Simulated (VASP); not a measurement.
**AgCl: single point with PBE**

The system is AgCl.

```xyz
4
Lattice="-2.7870 -0.0228 -2.8487 -2.8127 -2.8131 0.0028 -5.5909 2.7757 2.8877" Properties=species:S:1:pos:R:3 pbc="T T T"
Ag   -5.6005   -2.8372   -2.8464
Ag   -5.5935   -0.0296    0.0216
Cl   -2.6626    0.1186    0.0128
Cl   -8.5291   -0.1780    0.0287
```

```
Program             : VASP 6.6.1
Task                : single point
Functional          : PBE
Potentials or basis : VASP PAW PBE potentials, release 64 (Ag, Cl)
Cutoff              : 520 eV
k mesh              : 6 × 6 × 6
Occupations         : gaussian, width 0.1 eV
Spin                : no spin polarisation
```

The pressure is -0.2 GPa. The largest force is 0.009 eV/Å and the band gap on the k mesh is 0.98 eV (least direct gap 1.05 eV).

Forces on the atoms (eV/Å):
```
Ag   0.001  0.001  0.000
Ag  -0.001  0.000  0.000
Cl   0.005  0.007  0.000
Cl  -0.005 -0.007  0.000
```

Levels at points of the mesh, in eV from the valence-band top:
```tsv
k point	band 14	band 15	band 16	band 17	band 18	band 19	band 20	band 21	band 22	band 23
(0.00, 0.00, 0.00)	-2.03	-2.01	-1.68	-0.12	-0.08	0.98	4.32	6.22	7.70	7.89
(0.50, 0.00, 0.00)	-1.78	-1.17	-1.17	-0.83	-0.82	3.96	3.97	6.37	6.39	7.92
(0.00, 0.50, 0.00)	-1.77	-1.18	-1.14	-0.88	-0.80	3.82	3.96	6.05	7.11	7.74
(0.50, 0.50, 0.00)	-1.92	-1.88	-1.69	-0.13	-0.06	2.58	4.33	6.13	7.42	7.66
(0.00, 0.00, 0.50)	-1.93	-1.05	-1.05	-0.58	-0.58	2.87	2.88	7.74	7.74	8.87
(0.50, 0.00, 0.50)	-1.92	-1.86	-1.67	-0.11	-0.06	2.52	4.22	6.29	7.37	7.62
(0.00, 0.50, 0.50)	-1.92	-1.88	-1.69	-0.13	-0.06	2.57	4.34	6.13	7.43	7.67
(0.50, 0.50, 0.50)	-1.77	-1.18	-1.14	-0.88	-0.80	3.81	3.96	6.04	7.12	7.74
```

It took 3.7 min on 1 thread of Intel(R) Xeon(R) Platinum 8488C (Sapphire Rapids) (shared host), peak memory 0.36 GiB.

A k mesh can miss the band edges.
